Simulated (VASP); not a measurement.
NaH:

```
Na H
1.0
     0.00000    2.39751    2.39751
     2.39751    0.00000    2.39751
     2.39751    2.39751    0.00000
Na H
1 1
Direct
  0.00000 0.00000 0.00000
  0.50000 0.50000 0.50000
```

Base run:

| Property | Result |
| --- | --- |
| Program | VASP 6.6.1 |
| Functional | PBEsol |
| Potentials or basis | VASP PAW PBE potentials, release 64 (Na_pv, H) |
| Cutoff | 500 eV |
| k mesh | 6 × 6 × 6 |
| Occupations | gaussian, width 0.01 eV |
| Spin | no spin polarisation |

Its results: band gap on the k mesh 3.65 eV (least direct gap 4.51 eV); pressure -0.1 GPa.

**Question.** After a change of settings the same cell gave: band gap on the k mesh 4.51 eV (least direct gap 5.43 eV); pressure 0.0 GPa. Which change was it?
A. functional from PBEsol to PBE; k mesh from 6 × 6 × 6 to 4 × 4 × 4
B. functional from PBEsol to PBE-based screened hybrid with 40 % exact exchange; cutoff from 500 eV to 400 eV; k mesh from 6 × 6 × 6 to 4 × 4 × 4
C. functional from PBEsol to PBE-based global hybrid with 10 % exact exchange; cutoff from 500 eV to 400 eV; k mesh from 6 × 6 × 6 to 4 × 4 × 4

**Answer.** C.

Caveats: some runs use coarse meshes; the structure was generated, so it needn't be the stable form of NaH; the PAW data sets were made with another functional, which shifts forces and pressure a little.

Timing: 6 timed runs behind this (inputs of 2 atoms) needed 8.6 s to 1.9 min of wall time each (median 49 s), on one MPI rank of Intel Xeon 8259CL. Of these: PBE single point, 8.6 s; PBEsol single point, 11 s. Launch command: `mpirun -np 1 vasp_std > vasp.out`. The times give a sense of scale, and aren't a controlled comparison. The hosts were shared, so the times are rough.
